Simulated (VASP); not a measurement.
Set up this calculation in VASP 6.6.1, as the native input.

- Task: single point
- Functional: PBE
- Potentials or basis: VASP PAW PBE potentials, release 64 (Ra_sv, Se)
- Cutoff: 520 eV
- k mesh: 8 × 8 × 8
- Occupations: gaussian, width 0.05 eV
- Spin: no spin polarisation
- Dipole correction: no
- Further INCAR settings: ALGO = Fast; EDIFF = 1e-06; NBANDS = 15

The structure of RaSe lies in POSCAR:

```
RaSe
1.0
    0.0000000000      3.8777888768      3.8777888768
    3.8777888768      0.0000000000      3.8777888768
    3.8777888768      3.8777888768      0.0000000000
Ra Se
1 1
Direct
    0.0000000000      0.0000000000      0.0000000000
    0.2500000000      0.2500000000      0.2500000000
```

One way to write it, as run:

INCAR

```
PREC     = Accurate       # precision mode
ENCUT    = 520            # plane-wave cutoff, eV
EDIFF    = 1E-6           # SCF threshold, eV
ISMEAR   = 0              # smearing method
SIGMA    = 0.05           # smearing width, eV
LREAL    = F              # projectors in reciprocal space
LASPH    = T              # aspherical terms in the spheres
NELM     = 100            # most SCF steps
ALGO     = Fast           # electronic algorithm
ISIF     = 2              # what is computed and relaxed
LWAVE    = F              # write WAVECAR
LCHARG   = F              # write CHGCAR
GGA      = PE             # functional
NBANDS   = 15             # bands
```

KPOINTS

```
regular mesh
0
Gamma
  8 8 8
```

Potentials or basis: VASP PAW PBE potentials, release 64 (Ra_sv, Se).

Command:

```bash
$ cat potpaw_PBE.64/Ra_sv/POTCAR potpaw_PBE.64/Se/POTCAR > POTCAR
$ mpirun -np 1 vasp_std > vasp.out
```

Results of the run:

```json
{
 "Pressure": "-1.6 GPa",
 "Band gap on the k mesh": "1.89 eV (least direct gap 2.37 eV)"
}
```

Caveat: spin-orbit coupling is left out, which moves the levels of the heavy elements.

It took 71 s on 1 thread of Intel(R) Xeon(R) Platinum 8259CL CPU @ 2.50GHz (Skylake/Cascade Lake), on a shared host, peak memory 0.3 GiB.
